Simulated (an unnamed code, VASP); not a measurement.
SnO2 in VASP and in the unnamed code

File INCAR:

```
SYSTEM = SnO2
PREC = Accurate ; ENCUT = 520
EDIFF = 1E-7 ; ISMEAR = 0
SIGMA = 0.05 ; LREAL = .False.
LASPH = .True. ; NELM = 80
ALGO = Normal ; ISIF = 2
LWAVE = .False. ; LCHARG = .True.
GGA = PE ; LELF = .True.
LVHAR = .True. ; NBANDS = 35
```

Contents of KPOINTS:

```
Automatic mesh
0
Gamma
  6 6 8
  0 0 0
```

Contents of POSCAR:

```
SnO2
1.0
    4.8804606745      0.0000000000      0.0000000000
    0.0000000000      4.8804744875      0.0000000000
    0.0000000000      0.0000000000      3.1683950699
Sn O
2 4
Direct
    0.5000000000      0.5000000000      0.5000000000
    0.0000000000      0.0000000000      0.0000000000
    0.3358655675      0.3359234599      0.0000000000
    0.8358655675      0.1640765401      0.5000000000
    0.1641344325      0.8359234599      0.5000000000
    0.6641344325      0.6640765401      0.0000000000
```

Input for the unnamed code:

```yaml
crystal:
  lattice:
    - [4.8804606745, 0.0, 0.0]
    - [0.0, 4.8804744875, 0.0]
    - [0.0, 0.0, 3.1683950699]
  atoms:
    - { symbol: Sn, position: [0.5, 0.5, 0.5] }
    - { symbol: Sn, position: [0.0, 0.0, 0.0] }
    - { symbol: O, position: [0.3358655675, 0.3359234599, 0.0] }
    - { symbol: O, position: [0.8358655675, 0.1640765401, 0.5] }
    - { symbol: O, position: [0.1641344325, 0.8359234599, 0.5] }
    - { symbol: O, position: [0.6641344325, 0.6640765401, 0.0] }
basis:
  ecutwfc: 520.0
kpoints:
  mp_grid: { grid: [6, 6, 8] }
hamiltonian:
  xc: pbe
  pseudopotentials: { kind: paw, paw: { folder: soft_1 } }
scf:
  occupations: { method: gaussian, width: 0.05 }
output:
  forces: true
  stress: true
  eigenvalues: true
  write_density: true
  write_potential: true
  elf: true
  volumetric_format: npy
```

Alike in both runs: task single point; functional PBE; k mesh 6 × 6 × 8; occupations gaussian, width 0.05 eV; no spin polarisation.

|  | VASP | unnamed code |
| --- | --- | --- |
| version | VASP 6.6.1 | unnamed code |
| potentials or method | VASP PAW PBE potentials, release 64 (Sn_d, O) | scalar-relativistic, plane waves, PAW |
| plane-wave cutoff (eV) | 520 | 520 |
| valence electrons in the cell | 52 | 52 |

VASP gave:

```
gap on the k mesh at the Fermi level (eV)                     : 1.47
least direct gap on the mesh (eV)                             : 1.47
pressure (GPa)                                                : 20.6
traceless stress, the component that is largest in VASP (GPa) : 11.77
rms of the force components (eV/Å)                            : 2.507
```

Problem. Estimate the unnamed code's values.

Solution. gap on the k mesh at the Fermi level (eV): 1.49; least direct gap on the mesh (eV): 1.49; pressure (GPa): 19.9; traceless stress, the component that is largest in VASP (GPa): 10.91; rms of the force components (eV/Å): 2.466.

Atom by atom the forces differ by 0.040 eV/Å (rms over components). The functional is the same, so the differences come from potentials, cutoffs and numerics.

How long it took:

|  | VASP | unnamed code |
| --- | --- | --- |
| wall time | not given | 3.2 s |
| run on | 1 core | 2 threads |
| processor | Intel Xeon 6975P-C (Granite Rapids) | AMD EPYC 9R45 (Zen 5) |
| launch command | `mpirun -np 1 vasp_std > vasp.out` | `dft run input.yaml --threads 2 --pin off --max-ram 4096MiB --backend cpu --events-out ev --progress --plain --runs-dir out` |

Each run was timed once on a shared host, so it is rough. A time includes anything else that the run computed. The unnamed code was a development build. These times show the scale of the cost.
